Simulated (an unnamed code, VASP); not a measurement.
# Two plane-wave programs on Se

The input INCAR:

```
PREC     = Accurate       # precision mode
ENCUT    = 600            # plane-wave cutoff, eV
EDIFF    = 1E-7           # SCF threshold, eV
ISMEAR   = 0              # smearing method
SIGMA    = 0.1            # smearing width, eV
LREAL    = False          # projectors in reciprocal space
LASPH    = True           # aspherical terms in the spheres
NELM     = 80             # most SCF steps
ALGO     = Normal         # electronic algorithm
ISIF     = 3              # what is computed and relaxed
LWAVE    = False          # write WAVECAR
LCHARG   = False          # write CHGCAR
GGA      = PE             # functional
IBRION   = 2              # ionic algorithm
NSW      = 90             # ionic steps
EDIFFG   = -0.04          # ionic threshold
```

KPOINTS

```
regular mesh
0
Gamma
  4 4 6
```

POSCAR

```
Se
1.0
    4.0626829500      0.0000000000      0.0000000000
    0.0000000000      4.0626829500      0.0000000000
    0.0000000000      0.0000000000      3.7058759300
Se
2
Direct
    0.0000000000      0.5000000000      0.7932315200
    0.5000000000      0.0000000000      0.2067684800
```

Input for the unnamed code:

```yaml
crystal:
  lattice:
    - [4.06268295, 0.0, 0.0]
    - [0.0, 4.06268295, 0.0]
    - [0.0, 0.0, 3.70587593]
  atoms:
    - { symbol: Se, position: [0.0, 0.5, 0.79323152] }
    - { symbol: Se, position: [0.5, 0.0, 0.20676848] }
basis:
  ecutwfc: 420
kpoints:
  mp_grid: { grid: [4, 4, 6] }
hamiltonian:
  xc: pbe
scf:
  occupations: { method: gaussian, width: 0.1 }
  lower_state_search: "off"
output:
  forces: true
  stress: true
  eigenvalues: true
relax:
  adjacent_minimum: "off"
  f_tol: 0.04
  max_steps: 70
  cell: { stress_tol: 0.4 }
```

Alike in both runs: task relaxation of cell and atoms; functional PBE; k mesh 4 × 4 × 6; occupations gaussian, width 0.1 eV; no spin polarisation.

```csv
,VASP,unnamed code
version,VASP 6.6.1,unnamed code
potentials or method,"VASP PAW PBE potentials, release 64 (Se)","scalar-relativistic, plane waves, PAW"
plane-wave cutoff (eV),600,420
valence electrons in the cell,12,32
```

```tsv
	VASP	unnamed code	unnamed code less VASP
gap on the k mesh at the Fermi level, each at its own relaxed structure (eV)	0.74	0.69	-0.046
relaxed volume (Å³/atom)	30.70	28.43	-2.272
relaxed length of the cell vector where the two differ most in proportion (Å)	4.830	4.495	-0.3349
```

One of these differences is far larger than is usual between the two programs; its cause wasn't traced. VASP's potentials hold 12 valence electrons a cell and the unnamed code's 32, so a difference there can come from the potentials and not from the codes.

How long it took:

|  | unnamed code | VASP |
| --- | --- | --- |
| wall time | 50 s | not given |
| run on | 1 thread | 1 core |
| processor | Intel Xeon at 2.5 GHz (Skylake/Cascade Lake) | Intel Xeon 6975P-C (Granite Rapids) |
| launch command | `dft run input.yaml --threads 1 --pin off --max-ram 2560MiB --backend cpu --events-out ev --progress --plain --runs-dir out` | `mpirun -np 1 vasp_std > vasp.out` |

Each time is that of a single run on a host shared with other jobs, which can slow it. The unnamed code's time covers its whole relaxation, of 11 steps. The unnamed code was a development build. These times show the scale of the cost.
